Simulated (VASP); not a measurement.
## Co: single point with r2SCAN

The system is Co.

```
Co
1.0
     2.42715    0.00000    0.00000
    -1.21357    2.10197    0.00000
     0.00000    0.00000    3.91265
Co
2
Direct
  0.33333 0.66667 0.25000
  0.66667 0.33333 0.75000
```

* Program: VASP 6.6.1
* Task: single point
* Functional: r2SCAN
* Potentials or basis: VASP PAW PBE potentials, release 64 (Co)
* Cutoff: 520 eV
* k mesh: 15 × 15 × 8
* Occupations: gaussian, width 0.6 eV
* Spin: no spin polarisation
* Dipole correction: no
* Further INCAR settings: ALGO = Normal; EDIFF = 1e-06; NBANDS = 16

```yaml
Pressure: 3.3 GPa
Band_gap_on_the_k_mesh: zero (bands 9 and 10 overlap by 1.69 eV)
```

Stress tensor (GPa, compression positive):
```
3.44 0.00 0.00
0.00 3.44 0.00
0.00 0.00 2.92
```

Levels at points of the mesh, in eV from the Fermi level:
```tsv
k point	band 5	band 6	band 7	band 8	band 9	band 10	band 11	band 12	band 13	band 14
(0.00, 0.00, 0.00)	-1.99	-1.60	-1.60	-1.19	-1.19	-0.14	0.15	0.15	7.97	23.57
(0.00, 0.00, 0.50)	-2.08	-2.08	-2.08	-2.08	-0.21	-0.21	-0.21	-0.21	16.94	16.94
```

Run time: 2.3 min on 1 thread of Intel(R) Xeon(R) Platinum 8259CL CPU @ 2.50GHz (Skylake/Cascade Lake), on a shared host, peak memory 0.16 GiB.

Caveat: the cell stands under pressure; so wide a smearing shifts energies and pressures; the PAW data sets were made with another functional, which shifts forces and pressure a little; the run has no spin polarisation. Spin polarisation is off, so any magnetic state and its effect on volume and gap are missing.
